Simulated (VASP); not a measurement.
# HgTe (Cmcm) in VASP: further runs

Runs on HgTe. Level: PBE. Tasks: single point.

Everything below comes from runs of VASP 6.6.1. Logs are shortened: lines on timing, memory, paths and dates and some standing lists are left out, and cuts for length are marked.

## Step 1: The cell of the first run

The structure is orthorhombic, space group Cmcm (No. 63). The conventional cell has a = 5.933 Å, b = 6.957 Å, c = 5.878 Å, α = 90.00°, β = 90.00°, γ = 90.00°. Within 4.0 Å of Hg (site symmetry m2m) lie 6 Te at 2.97 to 3.98 Å and 2 Hg at 3.52 Å. Within 4.0 Å of Te (site symmetry m2m) lie 6 Hg at 2.97 to 3.98 Å.

## Step 2: Single point, PBE

Input file INCAR:

```
SYSTEM = HgTe
ALGO = Normal ; EDIFF = 1E-6
ENCUT = 500 ; GGA = PE
GGA_COMPAT = .False. ; ISIF = 2
ISMEAR = 0 ; LASPH = .True.
LCHARG = .True. ; LELF = .True.
LREAL = .False. ; LVHAR = .True.
LWAVE = .False. ; NBANDS = 26
NELM = 120 ; PREC = Accurate
SIGMA = 0.15
```

Input file KPOINTS:

```
k-points
0
Gamma
  10 10 8
  0 0 0
```

Input file POSCAR:

```
HgTe
1.0
    2.9664296356     -3.4783880534      0.0000000000
    2.9664296356      3.4783880534      0.0000000000
    0.0000000000      0.0000000000      5.8781767382
Hg Te
2 2
Direct
    0.3606934746      0.6393065254      0.7500000000
    0.6393065254      0.3606934746      0.2500000000
    0.7878762469      0.2121237531      0.7500000000
    0.2121237531      0.7878762469      0.2500000000
```

Potentials or basis: VASP PAW PBE potentials, release 64 (Hg, Te).

The run is started by

```bash
$ cat potpaw_PBE.64/Hg/POTCAR potpaw_PBE.64/Te/POTCAR > POTCAR
$ mpirun -np 1 vasp_std > vasp.out
```

OUTCAR:

```text
SYSTEM = HgTe
   EDIFF = 1E-6
   ENCUT = 500
   GGA = PE
   ISIF = 2
   ISMEAR = 0
   LASPH = .True.
   LREAL = .False.
   NELM = 120
   PREC = Accurate

 ion  position               nearest neighbor table
   1  0.361  0.639  0.750-   3 2.97   3 3.01   3 3.01   4 3.12   4 3.12   2 3.52   2 3.52
   2  0.639  0.361  0.250-   4 2.97   4 3.01   4 3.01   3 3.12   3 3.12   1 3.52   1 3.52
   3  0.788  0.212  0.750-   1 2.97   1 3.01   1 3.01   2 3.12   2 3.12
   4  0.212  0.788  0.250-   2 2.97   2 3.01   2 3.01   1 3.12   1 3.12

  LATTYP: Found a base centered orthorhombic cell.
 ALAT       =     5.9328592712
 B/A-ratio  =     1.1725840423
 C/A-ratio  =     0.9907831063

  Lattice vectors:

 A1 = (   2.9664296356,  -3.4783880534,   0.0000000000)
 A2 = (   2.9664296356,   3.4783880534,   0.0000000000)
 A3 = (   0.0000000000,   0.0000000000,   5.8781767382)

Analysis of symmetry for initial positions (statically):
=====================================================================
 Subroutine PRICEL returns:
 Original cell was already a primitive cell.

 Routine SETGRP: Setting up the symmetry group for a
 base centered orthorhombic supercell.

 Subroutine GETGRP returns: Found  8 space group operations
 (whereof  4 operations were pure point group operations)
 out of a pool of  8 trial point group operations.

The static configuration has the point symmetry C_2h.
 The point group associated with its full space group is D_2h.

Analysis of symmetry for dynamics (positions and initial velocities):
=====================================================================
 Subroutine PRICEL returns:
 Original cell was already a primitive cell.

 Routine SETGRP: Setting up the symmetry group for a
 base centered orthorhombic supercell.

 Subroutine GETGRP returns: Found  8 space group operations
 (whereof  4 operations were pure point group operations)
 out of a pool of  8 trial point group operations.

The dynamic configuration has the point symmetry C_2h.
 The point group associated with its full space group is D_2h.

 Subroutine INISYM returns: Found  8 space group operations
 (whereof  4 operations are pure point group operations),
 and found     1 'primitive' translations

----------------------------------------------------------------------------------------

                                     Primitive cell

  volume of cell :     121.3067

  direct lattice vectors                    reciprocal lattice vectors
     2.966429636 -3.478388053  0.000000000     0.168552793 -0.143744744  0.000000000
     2.966429636  3.478388053  0.000000000     0.168552793  0.143744744  0.000000000
     0.000000000  0.000000000  5.878176738     0.000000000  0.000000000  0.170120778

  length of vectors
     4.571530185  4.571530185  5.878176738     0.221523352  0.221523352  0.170120778

  position of ions in fractional coordinates (direct lattice)
     0.360693475  0.639306525  0.750000000
     0.639306525  0.360693475  0.250000000
     0.787876247  0.212123753  0.750000000
     0.212123753  0.787876247  0.250000000

  ion indices of the primitive-cell ions
   primitive index   ion index
                 1           1
                 2           2
                 3           3
                 4           4

----------------------------------------------------------------------------------------

 KPOINTS: k-points

Automatic generation of k-mesh.
 Grid dimensions read from file:
 generate k-points for:   10   10    8

 Generating k-lattice:

  Cartesian coordinates                     Fractional coordinates (reciprocal lattice)
     0.016855279 -0.014374474  0.000000000     0.100000000 -0.000000000  0.000000000
     0.016855279  0.014374474  0.000000000    -0.000000000  0.100000000  0.000000000
     0.000000000  0.000000000  0.021265097     0.000000000  0.000000000  0.125000000

  Length of vectors
     0.022152335  0.022152335  0.021265097

  Shift w.r.t. Gamma in fractional coordinates (k-lattice)
     0.000000000  0.000000000  0.000000000

 Subroutine IBZKPT returns following result:
 ===========================================

 Found    155 irreducible k-points:

 Following reciprocal coordinates:
            Coordinates               Weight
  0.000000  0.000000  0.000000      1.000000
  0.100000  0.000000  0.000000      4.000000
  0.200000  0.000000  0.000000      4.000000
  0.300000  0.000000  0.000000      4.000000
  0.400000  0.000000  0.000000      4.000000
  0.500000  0.000000  0.000000      2.000000
[... 16 lines left out ...]
  0.300000  0.300000  0.000000      2.000000
  0.400000  0.300000  0.000000      4.000000
 [... further k-points ...]
   k-points           NKPTS =    155   k-points in BZ     NKDIM =    155   number of bands    NBANDS=     26
   number of dos      NEDOS =    301   number of ions     NIONS =      4
   total plane-waves  NPLWV =  62208
   dimension x,y,z NGX =    36 NGY =   36 NGZ =   48
   dimension x,y,z NGXF=    72 NGYF=   72 NGZF=   96
   ions per type =               2   2
   NGX,Y,Z   is equivalent  to a cutoff of  13.09, 13.09, 13.58 a.u.
   NGXF,Y,Z  is equivalent  to a cutoff of  26.18, 26.18, 27.15 a.u.
 SYSTEM =  HgTe
   PREC   = accura    normal or accurate (medium, high low for compatibility)
   ISTART =      0    job   : 0-new  1-cont  2-samecut
   ICHARG =      2    charge: 1-file 2-atom 10-const
   ISPIN  =      1    spin polarized calculation?
   LNONCOLLINEAR =      F non collinear calculations
   LSORBIT =      F    spin-orbit coupling
   LASPH  =      T    aspherical Exc in radial PAW
   ENCUT  =  500.0 eV  36.75 Ry    6.06 a.u.   8.33  8.33 10.72*2*pi/ulx,y,z
   NELM   =    120;   NELMIN=  2; NELMDL= -5     # of ELM steps
   EDIFF  = 0.1E-05   stopping-criterion for ELM
   LREAL  =      F    real-space projection
   EDIFFG = 0.1E-04   stopping-criterion for IOM
   NSW    =      0    number of steps for IOM
   IBRION =     -1    ionic relax: 0-MD 1-quasi-New 2-CG
   NFREE  =      0    steps in history (QN), initial steepest desc. (CG)
   ISIF   =      2    stress and relaxation
   ISYM   =      2    0-nonsym 1-usesym 2-fastsym
   POTIM  = 0.5000    time-step for ionic-motion
   TEBEG  =    0.0;   TEEND  =   0.0 temperature during run
   PSTRESS=    0.0 pullay stress
   NELECT =      36.0000    total number of electrons
   NUPDOWN=      -1.0000    fix difference up-down
   EMIN   =  10.00;   EMAX   =-10.00  energy-range for DOS
   EFERMI =   0.00;   METHOD = LEGACY
   ISMEAR =     0;   SIGMA  =   0.15  broadening in eV -4-tet -1-fermi 0-gaus
   EFERMI_NEDOS =   21; number of points for ismear=-14 and -15
   IALGO  =     38    algorithm
   IMIX   =      4    mixing-type and parameters
     AMIX     =   0.40;   BMIX     =  1.00
     AMIX_MAG =   1.60;   BMIX_MAG =  1.00
  volume/ion in A,a.u.               =      30.33       204.65
  Fermi-wavevector in a.u.,A,eV,Ry     =   1.091979  2.063540 16.223819  1.192417
  Thomas-Fermi vector in A             =   2.228235
   LORBIT       =      0    0 simple, 1 ext, 2 COOP (PROOUT), +10 PAW based schemes
   GGA     = PE    functional components
   LHFCALC =     F    Hartree Fock is set to
   AEXX    =    0.0000 exact exchange contribution
   IVDW    =     0    specifies the selected vdW correction
   LEPSILON=     F    determine dielectric tensor
   LRPA    =     F    only Hartree local field effects (RPA)
 non-spin polarized calculation
 Gauss-broadening in eV      SIGMA  =   0.15
  energy-cutoff  :      500.00
  volume of cell :      121.31
 maximum number of plane-waves:      3105
 NGX is ok and might be reduce to    36

 number of electron      36.0000000 magnetization

 Free energy of the ion-electron system (eV)
  ---------------------------------------------------
  ext. energy  EPLUGINS =         0.00000000
  ---------------------------------------------------
  free energy    TOTEN  =        -6.61723210 eV

  energy without entropy =       -6.59747624  energy(sigma->0) =       -6.60735417

 E-fermi :   3.7374     XC(G=0):  -9.5378

 val. band max:        3.7277149084   @ k =   0.2000   0.0000   0.0000
 cond. band min:       3.7376999752   @ k =   0.4000   0.2000   0.5000
 fundamental gap:      0.0099850668
 Fermi energy:         3.7373955342

 k-point     1 :       0.0000    0.0000    0.0000
  band No.  band energies     occupation
      1      -7.9794      2.00000
      2      -6.9137      2.00000
      3      -3.0659      2.00000
      4      -2.9819      2.00000
      5      -2.9149      2.00000
      6      -2.9149      2.00000
[... 18 lines left out ...]
     25      10.7101      0.00000
     26      10.7688      0.00000

 k-point     2 :       0.1000    0.0000    0.0000
  band No.  band energies     occupation
      1      -7.9323      2.00000
      2      -6.9040      2.00000
      3      -3.0877      2.00000
      4      -3.0069      2.00000
      5      -2.9187      2.00000
      6      -2.8856      2.00000
[... 18 lines left out ...]
     25      10.6129      0.00000
     26      11.2395      0.00000

 k-point     3 :       0.2000    0.0000    0.0000
  band No.  band energies     occupation
      1      -7.7971      2.00000
      2      -6.8866      2.00000
      3      -3.1371      2.00000
      4      -3.0397      2.00000
      5      -2.9288      2.00000
      6      -2.8509      2.00000
[... 18 lines left out ...]
     25      10.6636      0.00000
     26      11.0957      0.00000

 k-point     4 :       0.3000    0.0000    0.0000
  band No.  band energies     occupation
      1      -7.5927      2.00000
      2      -6.8937      2.00000
      3      -3.1840      2.00000
      4      -3.0616      2.00000
      5      -2.9426      2.00000
      6      -2.8625      2.00000
[... 18 lines left out ...]
     25      10.6744      0.00000
     26      10.7110      0.00000
[... 496 lines left out ...]
      1      -7.7329      2.00000
      2      -6.9057      2.00000
      3      -3.1158      2.00000
      4      -2.9573      2.00000
      5      -2.9097      2.00000
      6      -2.8420      2.00000
[... 18 lines left out ...]
     25       9.8154      0.00000
     26      11.1624      0.00000

 k-point    23 :       0.3000    0.3000    0.0000
  band No.  band energies     occupation
      1      -7.2245      2.00000
      2      -6.9801      2.00000
      3      -3.0980      2.00000
      4      -3.0167      2.00000
      5      -2.9904      2.00000
      6      -2.8332      2.00000
[... 18 lines left out ...]
     25      10.4968      0.00000
     26      10.7313      0.00000

 k-point    24 :       0.4000    0.3000    0.0000
  band No.  band energies     occupation
      1      -7.1045      2.00000
      2      -7.0765      2.00000
      3      -2.9845      2.00000
      4      -2.9761      2.00000
      5      -2.9203      2.00000
      6      -2.8640      2.00000
[... 18 lines left out ...]
     25      11.0344      0.00000
     26      11.3743      0.00000

 [... further k-points ...]

------------------------ aborting loop because EDIFF is reached ----------------------------------------

  FORCE on cell =-STRESS in cart. coord.  units (eV):
  Direction    XX          YY          ZZ          XY          YZ          ZX
  --------------------------------------------------------------------------------------
  -------------------------------------------------------------------------------------
  Total       -0.2771597      0.2078397     -0.7001162      0.0000000      0.0000000      0.0000000
  in kB       -3.6606310      2.7450754     -9.2468965      0.0000000      0.0000000      0.0000000
  external PRESSURE =      -3.3874841 kB  Pullay stress =       0.0000000 kB

 VOLUME and BASIS-vectors are now :
 -----------------------------------------------------------------------------
  energy-cutoff  :      500.00
  volume of cell :      121.31
      direct lattice vectors                 reciprocal lattice vectors
     2.966429636 -3.478388053  0.000000000     0.168552793 -0.143744744  0.000000000
     2.966429636  3.478388053  0.000000000     0.168552793  0.143744744  0.000000000
     0.000000000  0.000000000  5.878176738     0.000000000  0.000000000  0.170120778

 POSITION                                       TOTAL-FORCE (eV/Angst)
 -----------------------------------------------------------------------------------
      2.96643      0.96912      4.40863         0.000000      0.159928     -0.000000
      2.96643     -0.96912      1.46954         0.000000     -0.159928     -0.000000
      2.96643     -2.00269      4.40863         0.000000      0.014929      0.000000
      2.96643      2.00269      1.46954         0.000000     -0.014929      0.000000
 -----------------------------------------------------------------------------------
    total drift:                               -0.000000      0.000000     -0.000000

  FREE ENERGIE OF THE ION-ELECTRON SYSTEM (eV)
  ---------------------------------------------------
  free  energy   TOTEN  =        -6.6172320987 eV

  energy  without entropy=       -6.5974762365  energy(sigma->0) =       -6.60735417
```

Wall time 5.1 min (1 thread of Oxide Virtual Turin-like, shared host); peak memory 0.49 GiB.

Results:

- Free energy: -6.6172 eV
- Pressure: -0.3 GPa
- Largest force: 0.160 eV/Å
- Band gap on the k mesh: zero (bands 18 and 19 overlap by 1.96 eV)

Forces in eV/Å, atoms in the order of the input:
```
Hg   0.000  0.160  0.000
Hg   0.000 -0.160  0.000
Te   0.000  0.015  0.000
Te   0.000 -0.015  0.000
```

Caveat: spin-orbit coupling is left out, which moves the levels of the heavy elements.

(Part 1 of 2 ends here.)

The gap in the log of VASP goes by the Fermi energy; the results here count the filled bands.